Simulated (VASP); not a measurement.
Runs of VASP 6.6.1 on Fe. The structure is that of space group Fd-3m (No. 227), or close to it. The cells are those of the table. This isn't the form of Fe at room conditions, which is bcc.

```csv
cell,k mesh,gap on the mesh (eV),pressure (GPa)
"a = 3.530 Å, angles 60.0°, 2 atoms",13 × 13 × 13,none,-16.1
"a = 3.353 Å, angles 60.0°, 2 atoms",13 × 13 × 13,none,(b)
"a = 3.444 Å, angles 60.0°, 2 atoms",13 × 13 × 13,none,(a)
"a = 3.399 Å, angles 60.0°, 2 atoms",19 × 19 × 19,none,-1.8
"a = 3.257 Å, angles 60.0°, 2 atoms",13 × 13 × 13,none,25.6
```

Alike in all rows: task single point; level PBEsol; potentials or basis VASP PAW PBE potentials, release 64 (Fe); no spin polarisation; cutoff (eV) 600; smearing fermi-dirac 0.1 eV.

Problem. Estimate the missing entries.

Solution. (a) -7.6; (b) 5.5.

Caveats: the PAW data sets were made with another functional, which shifts forces and pressure a little; the run has no spin polarisation; the cell stands under tension (at least some runs); the cell stands under pressure (at least some runs).

A gap of «none» marks levels without a gap at the run's occupations.

Cost: 5 timed runs behind this (PBEsol single point; inputs of 2 atoms) took 15 to 94 s of wall time each (median 37 s), on one MPI rank of Intel Xeon 8481C. Launch command: `mpirun -np 1 vasp_std > vasp.out`. The hosts were shared with other jobs, which can slow a run.
